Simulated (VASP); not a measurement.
# Al2B2N (I4/mmm) in VASP: a series of runs

The runs below take Al2B2N through relaxation of cell and atoms, single point, with PBE.

Program: VASP 6.6.1. These are calculated values, not measurements. Logs are shortened: lines on timing, memory, paths and dates and some standing lists are left out, and cuts for length are marked.

## 1. The cell of the first run

Symmetry: I4/mmm, No. 139, tetragonal system. Conventional cell: a = 4.686 Å, b = 4.686 Å, c = 5.960 Å, α = 90.00°, β = 90.00°, γ = 90.00°. Al (site symmetry -4m2) has 8 B at 2.40 to 3.41 Å and 4 N at 2.78 Å and 6 Al at 2.98 to 3.31 Å within 3.5 Å. B (site symmetry 4mm) has 1 B at 1.97 Å and 1 N at 2.00 Å and 4 Al at 2.40 Å within 2.6 Å. Within 2.6 Å of N (site symmetry 4/mmm) lie 2 B at 2.00 Å.

The cell was generated, and may not be a known phase.

## 2. Relaxation of cell and atoms, PBE

Contents of INCAR:

```
ALGO     = Normal         # electronic algorithm
EDIFF    = 1E-6           # SCF threshold, eV
EDIFFG   = -0.04          # ionic threshold
ENCUT    = 600            # plane-wave cutoff, eV
GGA      = PE             # functional
IBRION   = 2              # ionic algorithm
ISIF     = 3              # what is computed and relaxed
ISMEAR   = 0              # smearing method
LASPH    = T              # aspherical terms in the spheres
LCHARG   = F              # write CHGCAR
LREAL    = F              # projectors in reciprocal space
LWAVE    = F              # write WAVECAR
NELM     = 100            # most SCF steps
NSW      = 90             # ionic steps
PREC     = Accurate       # precision mode
SIGMA    = 0.1            # smearing width, eV
```

Contents of KPOINTS:

```
k-points
0
Gamma
  6 6 6
```

Contents of POSCAR:

```
Al2B2N
1.0
   -2.3431062800      2.3431062800      2.9801031000
    2.3431062800     -2.3431062800      2.9801031000
    2.3431062800      2.3431062800     -2.9801031000
Al B N
2 2 1
Direct
    0.7500000000      0.2500000000      0.5000000000
    0.2500000000      0.7500000000      0.5000000000
    0.1650185000      0.1650185000      0.0000000000
    0.8349815000      0.8349815000      0.0000000000
    0.5000000000      0.5000000000      0.0000000000
```

Potentials or basis: VASP PAW PBE potentials, release 64 (Al, B, N).

Command:

```bash
$ cat potpaw_PBE.64/Al/POTCAR potpaw_PBE.64/B/POTCAR potpaw_PBE.64/N/POTCAR > POTCAR
$ mpirun -np 1 vasp_std > vasp.out
```

OUTCAR:

```text
EDIFF = 1E-6
   EDIFFG = -0.04
   ENCUT = 600
   GGA = PE
   IBRION = 2
   ISIF = 3
   ISMEAR = 0
   LASPH = T
   LREAL = F
   NELM = 100
   NSW = 90
   PREC = Accurate

 ion  position               nearest neighbor table
   1  0.750  0.250  0.500-   4 2.40   3 2.40   4 2.40   3 2.40   2 2.98   2 2.98   2 3.31   2 3.31
                             2 3.31   2 3.31
   2  0.250  0.750  0.500-   4 2.40   3 2.40   4 2.40   3 2.40   1 2.98   1 2.98   1 3.31   1 3.31
                             1 3.31   1 3.31
   3  0.165  0.165  0.000-   4 1.97   2 2.40   1 2.40   1 2.40   2 2.40
   4  0.835  0.835  0.000-   3 1.97   2 2.40   1 2.40   1 2.40   2 2.40
   5  0.500  0.500  0.000-

  LATTYP: Found a body centered tetragonal cell.
 ALAT       =     4.6862125600
 C/A-ratio  =     1.2718599773

  Lattice vectors:

 A1 = (  -2.3431062800,   2.3431062800,   2.9801031000)
 A2 = (   2.3431062800,  -2.3431062800,   2.9801031000)
 A3 = (   2.3431062800,   2.3431062800,  -2.9801031000)

Analysis of symmetry for initial positions (statically):
=====================================================================
 Subroutine PRICEL returns:
 Original cell was already a primitive cell.

 Routine SETGRP: Setting up the symmetry group for a
 body centered tetragonal supercell.

 Subroutine GETGRP returns: Found 16 space group operations
 (whereof 16 operations were pure point group operations)
 out of a pool of 16 trial point group operations.

The static configuration has the point symmetry D_4h.

Analysis of symmetry for dynamics (positions and initial velocities):
=====================================================================
 Subroutine PRICEL returns:
 Original cell was already a primitive cell.

 Routine SETGRP: Setting up the symmetry group for a
 body centered tetragonal supercell.

 Subroutine GETGRP returns: Found 16 space group operations
 (whereof 16 operations were pure point group operations)
 out of a pool of 16 trial point group operations.

The dynamic configuration has the point symmetry D_4h.

 Subroutine INISYM returns: Found 16 space group operations
 (whereof 16 operations are pure point group operations),
 and found     1 'primitive' translations

----------------------------------------------------------------------------------------

                                     Primitive cell

  volume of cell :      65.4448

  direct lattice vectors                    reciprocal lattice vectors
    -2.343106280  2.343106280  2.980103100     0.000000000  0.213391942  0.167779430
     2.343106280 -2.343106280  2.980103100     0.213391942  0.000000000  0.167779430
     2.343106280  2.343106280 -2.980103100     0.213391942  0.213391942  0.000000000

  length of vectors
     4.456602805  4.456602805  4.456602805     0.271451760  0.271451760  0.301781779

  position of ions in fractional coordinates (direct lattice)
     0.750000000  0.250000000  0.500000000
     0.250000000  0.750000000  0.500000000
     0.165018500  0.165018500  0.000000000
     0.834981500  0.834981500  0.000000000
     0.500000000  0.500000000  0.000000000

  ion indices of the primitive-cell ions
   primitive index   ion index
                 1           1
                 2           2
                 3           3
                 4           4
                 5           5

----------------------------------------------------------------------------------------

 KPOINTS: k-points

Automatic generation of k-mesh.
 Grid dimensions read from file:
 generate k-points for:    6    6    6

 Generating k-lattice:

  Cartesian coordinates                     Fractional coordinates (reciprocal lattice)
     0.000000000  0.035565324  0.027963238     0.166666667  0.000000000 -0.000000000
     0.035565324  0.000000000  0.027963238     0.000000000  0.166666667 -0.000000000
     0.035565324  0.035565324  0.000000000     0.000000000  0.000000000  0.166666667

  Length of vectors
     0.045241960  0.045241960  0.050296963

  Shift w.r.t. Gamma in fractional coordinates (k-lattice)
     0.000000000  0.000000000  0.000000000

 Subroutine IBZKPT returns following result:
 ===========================================

 Found     30 irreducible k-points:

 Following reciprocal coordinates:
            Coordinates               Weight
  0.000000  0.000000  0.000000      1.000000
  0.166667 -0.000000  0.000000      8.000000
  0.333333 -0.000000  0.000000      8.000000
  0.500000  0.000000 -0.000000      4.000000
  0.166667  0.166667  0.000000      8.000000
  0.333333  0.166667  0.000000     16.000000
[... 16 lines left out ...]
 -0.333333 -0.333333  0.166667      8.000000
 -0.166667 -0.333333  0.166667      8.000000
 [... further k-points ...]
   k-points           NKPTS =     30   k-points in BZ     NKDIM =     30   number of bands    NBANDS=     12
   number of dos      NEDOS =    301   number of ions     NIONS =      5
   total plane-waves  NPLWV =  46656
   dimension x,y,z NGX =    36 NGY =   36 NGZ =   36
   dimension x,y,z NGXF=    72 NGYF=   72 NGZF=   72
   ions per type =               2   2   1
   NGX,Y,Z   is equivalent  to a cutoff of  13.43, 13.43, 13.43 a.u.
   NGXF,Y,Z  is equivalent  to a cutoff of  26.86, 26.86, 26.86 a.u.
 SYSTEM =  unknown system
   PREC   = accura    normal or accurate (medium, high low for compatibility)
   ISTART =      0    job   : 0-new  1-cont  2-samecut
   ICHARG =      2    charge: 1-file 2-atom 10-const
   ISPIN  =      1    spin polarized calculation?
   LNONCOLLINEAR =      F non collinear calculations
   LSORBIT =      F    spin-orbit coupling
   LASPH  =      T    aspherical Exc in radial PAW
   ENCUT  =  600.0 eV  44.10 Ry    6.64 a.u.   8.90  8.90  8.90*2*pi/ulx,y,z
   NELM   =    100;   NELMIN=  2; NELMDL= -5     # of ELM steps
   EDIFF  = 0.1E-05   stopping-criterion for ELM
   LREAL  =      F    real-space projection
   EDIFFG = -.4E-01   stopping-criterion for IOM
   NSW    =     90    number of steps for IOM
   IBRION =      2    ionic relax: 0-MD 1-quasi-New 2-CG
   NFREE  =      1    steps in history (QN), initial steepest desc. (CG)
   ISIF   =      3    stress and relaxation
   ISYM   =      2    0-nonsym 1-usesym 2-fastsym
   POTIM  = 0.5000    time-step for ionic-motion
   TEBEG  =    0.0;   TEEND  =   0.0 temperature during run
   PSTRESS=    0.0 pullay stress
   NELECT =      17.0000    total number of electrons
   NUPDOWN=      -1.0000    fix difference up-down
   EMIN   =  10.00;   EMAX   =-10.00  energy-range for DOS
   EFERMI =   0.00;   METHOD = LEGACY
   ISMEAR =     0;   SIGMA  =   0.10  broadening in eV -4-tet -1-fermi 0-gaus
   EFERMI_NEDOS =   21; number of points for ismear=-14 and -15
   IALGO  =     38    algorithm
   IMIX   =      4    mixing-type and parameters
     AMIX     =   0.40;   BMIX     =  1.00
     AMIX_MAG =   1.60;   BMIX_MAG =  1.00
  volume/ion in A,a.u.               =      13.09        88.33
  Fermi-wavevector in a.u.,A,eV,Ry     =   1.044558  1.973929 14.845347  1.091102
  Thomas-Fermi vector in A             =   2.179316
   LORBIT       =      0    0 simple, 1 ext, 2 COOP (PROOUT), +10 PAW based schemes
   GGA     = PE    functional components
   LHFCALC =     F    Hartree Fock is set to
   AEXX    =    0.0000 exact exchange contribution
   IVDW    =     0    specifies the selected vdW correction
   LEPSILON=     F    determine dielectric tensor
   LRPA    =     F    only Hartree local field effects (RPA)
 conjugate gradient relaxation of ions
 non-spin polarized calculation
 Gauss-broadening in eV      SIGMA  =   0.10
  energy-cutoff  :      600.00
  volume of cell :       65.44
 maximum number of plane-waves:      2240
   NGX = 17   NGY = 17   NGZ = 17

--------------------------------------- Ionic step        1  -------------------------------------------

 number of electron      16.9999999 magnetization

 Free energy of the ion-electron system (eV)
  ---------------------------------------------------
  ext. energy  EPLUGINS =         0.00000000
  ---------------------------------------------------
  free energy    TOTEN  =       -23.52447339 eV

  energy without entropy =      -23.50978655  energy(sigma->0) =      -23.51712997

------------------------ aborting loop because EDIFF is reached ----------------------------------------

  FORCE on cell =-STRESS in cart. coord.  units (eV):
  Direction    XX          YY          ZZ          XY          YZ          ZX
  --------------------------------------------------------------------------------------
  -------------------------------------------------------------------------------------
  Total       -6.4079875     -6.4079875    -12.1898542      0.0000000      0.0000000      0.0000000
  in kB     -156.8761717   -156.8761717   -298.4240604      0.0000000      0.0000000      0.0000000
  external PRESSURE =    -204.0588013 kB  Pullay stress =       0.0000000 kB
[... 98 lines left out ...]
  FREE ENERGIE OF THE ION-ELECTRON SYSTEM (eV)
  ---------------------------------------------------
  free  energy   TOTEN  =       -24.8046677797 eV

  energy  without entropy=      -24.7938075550  energy(sigma->0) =      -24.79923767

[... ionic steps 4 to 25 ...]

--------------------------------------- Ionic step       26  -------------------------------------------

 number of electron      17.0000000 magnetization

------------------------ aborting loop because EDIFF is reached ----------------------------------------

  FORCE on cell =-STRESS in cart. coord.  units (eV):
  Direction    XX          YY          ZZ          XY          YZ          ZX
  --------------------------------------------------------------------------------------
  -------------------------------------------------------------------------------------
  Total        0.3254365      0.3254365      0.5051186      0.0000000      0.0000000      0.0000000
  in kB        8.6223266      8.6223266     13.3829406      0.0000000      0.0000000      0.0000000
  external PRESSURE =      10.2091979 kB  Pullay stress =       0.0000000 kB
[... 63 lines left out ...]
  energy  without entropy=      -25.7838488427  energy(sigma->0) =      -25.78832308

--------------------------------------- Ionic step       28  -------------------------------------------

 number of electron      16.9999999 magnetization

 Free energy of the ion-electron system (eV)
  ---------------------------------------------------
  ext. energy  EPLUGINS =         0.00000000
  ---------------------------------------------------
  free energy    TOTEN  =       -25.79495106 eV

  energy without entropy =      -25.78556023  energy(sigma->0) =      -25.79025565

 E-fermi :   6.5551     XC(G=0): -10.3676

 val. band max:        6.5442369364   @ k =   0.5000   0.5000   0.5000
 cond. band min:       6.5892174332   @ k =   0.3333   0.1667   0.1667
 fundamental gap:      0.0449804968
 Fermi energy:         6.5550521153

 k-point     1 :       0.0000    0.0000    0.0000
  band No.  band energies     occupation
      1     -11.1836      2.00000
      2      -3.2897      2.00000
      3      -3.0000      2.00000
      4       0.9635      2.00000
      5       0.9635      2.00000
      6       2.7627      2.00000
      7       5.6278      2.00000
      8       5.9062      2.00000
      9       5.9062      2.00000
     10       6.1291      2.00000
     11       6.1291      2.00000
     12       8.9818      0.00000
[... 331 lines left out ...]
 k-point    24 :      -0.1667   -0.3333    0.1667
  band No.  band energies     occupation
      1     -10.9420      2.00000
      2      -4.5808      2.00000
      3      -0.7493      2.00000
      4       0.2317      2.00000
      5       0.4666      2.00000
      6       1.9693      2.00000
      7       2.9321      2.00000
      8       3.3852      2.00000
      9       4.7298      2.00000
     10       8.2949      0.00000
     11      10.1245      0.00000
     12      10.4871      0.00000

 [... further k-points ...]
[... 5 lines left out ...]
  --------------------------------------------------------------------------------------
  -------------------------------------------------------------------------------------
  Total        0.0901540      0.0901540      0.0771178      0.0000000      0.0000000      0.0000000
  in kB        2.3638406      2.3638406      2.0220313      0.0000000      0.0000000      0.0000000
  external PRESSURE =       2.2499042 kB  Pullay stress =       0.0000000 kB
[... 20 lines left out ...]
  FREE ENERGIE OF THE ION-ELECTRON SYSTEM (eV)
  ---------------------------------------------------
  free  energy   TOTEN  =       -25.7949510636 eV

  energy  without entropy=      -25.7855602322  energy(sigma->0) =      -25.79025565

 reached required accuracy - stopping structural energy minimisation
```

Wall time 4.2 min (1 thread of AMD EPYC 9R45 (Zen 5), shared host); peak memory 0.2 GiB.

Results:

- Free energy: -25.7950 eV
- Relaxed volume: 12.22 Å³/atom
- Relaxed cell: a = 4.308 Å, b = 4.308 Å, c = 4.308 Å, α = 106.73°, β = 106.73°, γ = 115.11°
- Space group after relaxing (to 0.1 Å): I4/mmm (No. 139)
- Energy gained by relaxing: 454.1 meV/atom
- Ionic steps: 28
- Pressure after relaxing: 0.2 GPa
- Largest force after relaxing: 0.029 eV/Å
- Band gap on the k mesh: zero (an odd number of electrons rules out a gap without spin polarisation)

Forces in eV/Å, atoms in the order of the input:
```
Al   0.000  0.000  0.000
Al   0.000  0.000  0.000
B    0.000  0.000 -0.029
B    0.000  0.000  0.029
N    0.000  0.000  0.000
```

The path:
```
step  energy change (eV)  largest force (eV/Å)  pressure (GPa)  volume (Å³)
   1              0.0000                0.0873          -20.41        65.44
   2             -1.2802                0.9150            2.49        50.83
   3             -1.2802                0.9010            2.17        50.94
   4             -1.4949                1.4220            4.37        50.63
   5             -1.4664                2.2366           29.73        49.20
   6             -1.5610                1.6442            8.15        50.34
   7             -1.6635                0.4142           19.29        49.64
   8             -1.7383                0.2280           19.54        50.19
   9             -1.7805                1.5638           21.09        51.18
  10             -1.9214                1.5030           16.93        52.64
  11             -2.1668                1.2787            6.52        57.20
  12             -2.0500                0.7719           -6.44        67.03
  13             -2.2006                1.1006            0.77        60.67
  14             -2.2020                1.1306            1.54        60.14
  15             -2.2254                0.6645            0.39        59.97
  16             -2.2346                0.1777           -0.75        59.77
  17             -2.2381                0.1728           -0.44        59.64
  18             -2.2456                0.1367            0.59        59.22
  19             -2.2428                0.0255            3.08        58.40
  20             -2.2475                0.0897            1.50        58.91
  21             -2.2522                0.0235            1.20        59.17
  22             -2.2585                0.4610            0.40        59.92
  23             -2.2588                0.3274            0.59        59.73
  24             -2.2624                0.3056            0.67        59.95
  25             -2.2655                0.2763            0.90        60.33
  26             -2.2658                0.2611            1.02        60.47
  27             -2.2683                0.1618            0.75        60.68
  28             -2.2705                0.0286            0.22        61.11
```

Final structure:
```
Al B N
1.0
    -2.57085    2.57085    2.31134
     2.57085   -2.57085    2.31134
     2.57085    2.57085   -2.31134
Al B N
2 2 1
Cartesian
  0.0000 2.5709 1.1557
  2.5709 0.0000 1.1557
  0.0000 0.0000 0.8742
  0.0000 0.0000 3.7485
  0.0000 0.0000 2.3113
```

Caveat: an odd number of electrons without spin polarisation forces a metal; a magnetic or distorted state may lie lower.

## 3. Single point, PBE, collinear spin, ferromagnetic start

Contents of INCAR:

```
ALGO = Normal
EDIFF = 1E-7
ENCUT = 520
GGA = PE
ISIF = 2
ISMEAR = 0
ISPIN = 2
LASPH = T
LCHARG = F
LORBIT = 11
LREAL = F
LWAVE = F
MAGMOM = 0 0 0 0 1
NBANDS = 20
NELM = 150
PREC = Accurate
SIGMA = 0.1
```

KPOINTS is that of step 2.

POSCAR is that of step 2.

Potentials or basis: VASP PAW PBE potentials, release 64 (Al, B, N).

Command:

```bash
$ cat potpaw_PBE.64/Al/POTCAR potpaw_PBE.64/B/POTCAR potpaw_PBE.64/N/POTCAR > POTCAR
$ mpirun -np 1 vasp_std > vasp.out
```

It took 53 s on 1 thread of AMD EPYC 9R45 (Zen 5), shared host; peak memory 0.23 GiB.

It converged, with:

```yaml
Free_energy: -23.5217 eV
Pressure: -20.4 GPa
Largest_force: 0.088 eV/Å
Net_moment: 0.00 μB per cell
Valence_electrons_inside_the_program's_atomic_spheres: Al 0.69; B 1.59; N 3.42
```

Forces in eV/Å, atoms in the order of the input:
```
Al   0.000  0.000  0.000
Al   0.000  0.000  0.000
B    0.000  0.000 -0.088
B    0.000  0.000  0.088
N    0.000  0.000  0.000
```

Stress tensor (GPa, compression positive):
```
-15.64   0.00   0.00
  0.00 -15.64   0.00
  0.00   0.00 -29.78
```

Levels at points of the mesh, in eV from the Fermi level:
Spin up:
```tsv
k point	band 5	band 6	band 7	band 8	band 9	band 10	band 11	band 12	band 13	band 14
(0.00, 0.00, 0.00)	-2.33	-1.86	-1.86	-0.82	-0.77	-0.77	0.78	1.11	1.31	2.12
(0.50, 0.00, 0.00)	-3.60	-3.37	-2.64	-2.26	0.67	1.55	2.30	3.42	4.74	5.09
(0.50, 0.50, 0.00)	-3.88	-3.42	-0.82	0.45	0.68	0.89	2.77	4.54	5.26	5.63
(0.50, 0.50, 0.50)	-5.19	-3.07	0.00	0.38	0.38	1.42	1.84	1.84	2.50	7.09
```
Spin down:
```tsv
k point	band 7	band 8	band 9	band 10	band 11	band 12
(0.00, 0.00, 0.00)	-1.86	-0.82	-0.77	-0.77	0.78	1.11
(0.50, 0.00, 0.00)	-2.64	-2.26	0.67	1.55	2.30	3.42
(0.50, 0.50, 0.00)	-0.82	0.45	0.68	0.89	2.77	4.54
(0.50, 0.50, 0.50)	0.00	0.38	0.38	1.42	1.84	1.84
```

Caveat: the stress differs along the axes, from -30 to -16 GPa.

(Continued in part 2 of 2.)

The gap in the log of VASP goes by the Fermi energy; the results here count the filled bands.